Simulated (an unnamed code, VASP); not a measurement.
# As: VASP beside the unnamed code

INCAR

```
SYSTEM = As
PREC = Accurate
ENCUT = 520
EDIFF = 1E-7
ISMEAR = -1
SIGMA = 0.1
LREAL = .FALSE.
LASPH = .TRUE.
NELM = 80
ALGO = Normal
ISIF = 2
LWAVE = .FALSE.
LCHARG = .FALSE.
GGA = CA
NBANDS = 8
```

File KPOINTS:

```
Automatic mesh
0
G
  15 15 15
  0 0 0
```

The input POSCAR:

```
As
1.0
   -1.6236776320      1.6236776320      1.6236776320
    1.6236776320     -1.6236776320      1.6236776320
    1.6236776320      1.6236776320     -1.6236776320
As
1
Direct
    0.0000000000      0.0000000000      0.0000000000
```

Input for the unnamed code:

```yaml
crystal:
  lattice:
    - [-1.623677632, 1.623677632, 1.623677632]
    - [1.623677632, -1.623677632, 1.623677632]
    - [1.623677632, 1.623677632, -1.623677632]
  atoms:
    - { symbol: As, position: [0.0, 0.0, 0.0] }
hamiltonian:
  xc: lda
  pseudopotentials:
    kind: paw
    paw:
      As: "pseudopotentials/As.paw"
basis:
  ecutwfc: 420
  fft_grid_basis: typed
kpoints:
  mp_grid: { grid: [15, 15, 15], shift: [0, 0, 0] }
magnetization:
  spin_polarized: false
scf:
  occupations: { method: fermi_dirac, width: 0.1 }
  lower_state_search: "off"
output:
  stress: true
```

Alike in both runs: task single point; functional LDA; k mesh 15 × 15 × 15; occupations fermi-dirac, width 0.1 eV; no spin polarisation.

|  | VASP | unnamed code |
| --- | --- | --- |
| version | VASP 6.6.1 | unnamed code |
| potentials or method | VASP PAW LDA potentials, release 64 (As), cutoff 520 eV | plane waves (420 eV) with PAW, scalar-relativistic |
| valence electrons in the cell | 5 | 15 |

The unnamed code gave:

```
pressure (GPa) : 4.3
```

Estimate VASP's values.

pressure (GPa): 4.7.

LDA's correlation is that of Perdew and Zunger in VASP and of Perdew and Wang (1992) in the unnamed code. VASP's potentials hold 5 valence electrons a cell and the unnamed code's 15, so a difference there can come from the potentials and not from the codes.

Cost of the runs:

|  | VASP | unnamed code |
| --- | --- | --- |
| wall time | not given | 0.8 s |
| run on | 1 core | 2 threads |
| processor | AMD EPYC 7R43 (Zen 3) | Arm Neoverse V1 |
| launch command | `mpirun -np 1 vasp_std > vasp.out` | not recorded |

Each run was timed once on a host shared with other jobs, which can slow it. A run may also have computed things that aren't shown. The unnamed code was a development build.
